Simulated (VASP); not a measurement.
TaS2, 3 atoms in the cell. The cell holds a slab with vacuum, 3 atoms: a = 3.340 Å, b = 3.340 Å, c = 26.254 Å, α = 90.00°, β = 90.00°, γ = 120.00°. 

| Property | Result |
| --- | --- |
| Program | VASP 6.6.1 |
| Task | single point |
| Functional | PBE |
| Potentials or basis | VASP PAW PBE potentials, release 64 (Ta_pv, S) |
| Cutoff | 400 eV |
| k mesh | 12 × 12 × 1 |
| Occupations | gaussian, width 0.05 eV |
| Spin | no spin polarisation |
| Dipole correction | yes |
| Further INCAR settings | ALGO = Normal; EDIFF = 1e-06; NBANDS = 18; NELMDL = -8 |

Potentials or basis: VASP PAW PBE potentials, release 64 (Ta_pv, S).

Run with:

```sh
$ cat potpaw_PBE.64/Ta_pv/POTCAR potpaw_PBE.64/S/POTCAR > POTCAR
$ mpirun -np 1 vasp_std > vasp.out
```

Hardware: 1 thread of Intel(R) Xeon(R) Processor (Emerald Rapids) (shared host).

Q: Estimate the wall time of this run.

A: Run time: 90 s on 1 thread of Intel(R) Xeon(R) Processor (Emerald Rapids) (shared host), peak memory 0.32 GiB. Counts: scf iterations 25, k points 19.
